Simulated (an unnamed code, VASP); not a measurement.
# Ge2Os in VASP and in the unnamed code

```
Os Ge
1.0
     0.00000    4.55931    0.00000
     0.00000   -2.27966    4.97725
     4.00101    2.27966    0.00000
Os Ge
2 4
Direct
  0.00000 0.00000 0.00000
  0.25000 0.50000 0.50000
  0.67024 0.00000 0.65952
  0.32976 0.00000 0.34048
  0.57976 0.50000 0.84048
  0.92024 0.50000 0.15952
```

Alike in both runs: functional r2SCAN; k mesh 5 × 5 × 5; occupations gaussian, width 0.05 eV; no spin polarisation.

The unnamed code relaxed the structure, and its values are those at the end. VASP's run is a single point on that final structure, the one shown.

|  | VASP | unnamed code |
| --- | --- | --- |
| version | VASP 6.6.1 | unnamed code |
| potentials or method | VASP PAW PBE potentials, release 64 (Os, Ge_d) | PAW plane waves |
| plane-wave cutoff (eV) | 520 | 500 |
| valence electrons in the cell | 72 | 88 |

VASP gave:

| Quantity | Value |
| --- | --- |
| gap on the k mesh at the Fermi level (eV) | none |
| pressure (GPa) | 0.2 |

Question: Which values does the unnamed code return?

Answer: gap on the k mesh at the Fermi level (eV): none; pressure (GPa): 0.0.

VASP's potentials were made for PBE, not for r2SCAN. A gap of «none» marks a metal or a gap that the smearing closes. The functional is the same, so the differences come from potentials, cutoffs and numerics. VASP's potentials hold 72 valence electrons a cell and the unnamed code's 88, so a difference there can come from the potentials and not from the codes.

Spin-orbit coupling is off throughout.

How long it took:

|  | VASP | unnamed code |
| --- | --- | --- |
| wall time | not given | 187 s |
| run on | 1 core | 1 thread |
| processor | AMD EPYC 9R45 (Zen 5) | Arm Neoverse V1 |
| launch command | `mpirun -np 1 vasp_std > vasp.out` | `dft run input.yaml --threads 1 --pin off --max-ram 2560MiB --backend cpu --events-out ev --progress --plain --runs-dir out` |

Each time is that of a single run on a host shared with other jobs, which can slow it. The unnamed code's time covers its whole relaxation, of 10 steps. The unnamed code was a development build.
